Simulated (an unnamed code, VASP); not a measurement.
# Two plane-wave programs on ZrCrSb3

```xyz
5
Lattice="4.7290 0.0000 0.0000 0.0000 4.7290 0.0000 0.0000 0.0000 4.7290" Properties=species:S:1:pos:R:3 pbc="T T T"
Zr    2.3645    2.3645    2.3645
Cr    0.0000    0.0000    0.0000
Sb    0.0000    2.3645    2.3645
Sb    2.3645    0.0000    2.3645
Sb    2.3645    2.3645    0.0000
```

Alike in both runs: task relaxation of cell and atoms; functional PBE; k mesh 4 × 4 × 4; occupations gaussian, width 0.1 eV; collinear spin.

|  | VASP | unnamed code |
| --- | --- | --- |
| version | VASP 6.6.1 | unnamed code |
| potentials or method | VASP PAW PBE potentials, release 64 (Zr_sv, Cr_pv, Sb), cutoff 600 eV | scalar-relativistic, plane waves, PAW |
| valence electrons in the cell | 39 | 71 |

The unnamed code gave:

| Item | Value |
| --- | --- |
| gap on the k mesh at the Fermi level, each at its own relaxed structure (eV) | none |
| net moment per atom (μB) | 1.01 |
| size of the moment on the site where the two differ most (μB) | 4.79 |
| relaxed volume (Å³/atom) | 33.72 |
| relaxed length of the cell vector where the two differ most in proportion (Å) | 5.524 |

**Question.** Estimate VASP's values.

**Answer.** gap on the k mesh at the Fermi level, each at its own relaxed structure (eV): none; net moment per atom (μB): 1.01; size of the moment on the site where the two differ most (μB): 4.29; relaxed volume (Å³/atom): 33.75; relaxed length of the cell vector where the two differ most in proportion (Å): 5.526.

Site moments also hang on the region over which each program counts them. A gap of «none» marks a metal or a gap that the smearing closes. VASP's potentials hold 39 valence electrons a cell and the unnamed code's 71, so a difference there can come from the potentials and not from the codes.

Spin-orbit coupling is off throughout. Noted on VASP's run: the volume moved by over 15 %.

Time and hardware:

|  | VASP | unnamed code |
| --- | --- | --- |
| wall time | not given | 86 s |
| run on | 1 core | 1 thread |
| processor | Intel Xeon 6975P-C (Granite Rapids) | Arm Neoverse V1 |
| launch command | `mpirun -np 1 vasp_std > vasp.out` | `dft run input.yaml --threads 1 --pin off --max-ram 2560MiB --backend cpu --events-out ev --progress --plain --runs-dir out` |

Each run was timed once on a shared host, so it is rough. The unnamed code's time covers its whole relaxation, of 9 steps. The unnamed code was a development build. These times show the scale of the cost.
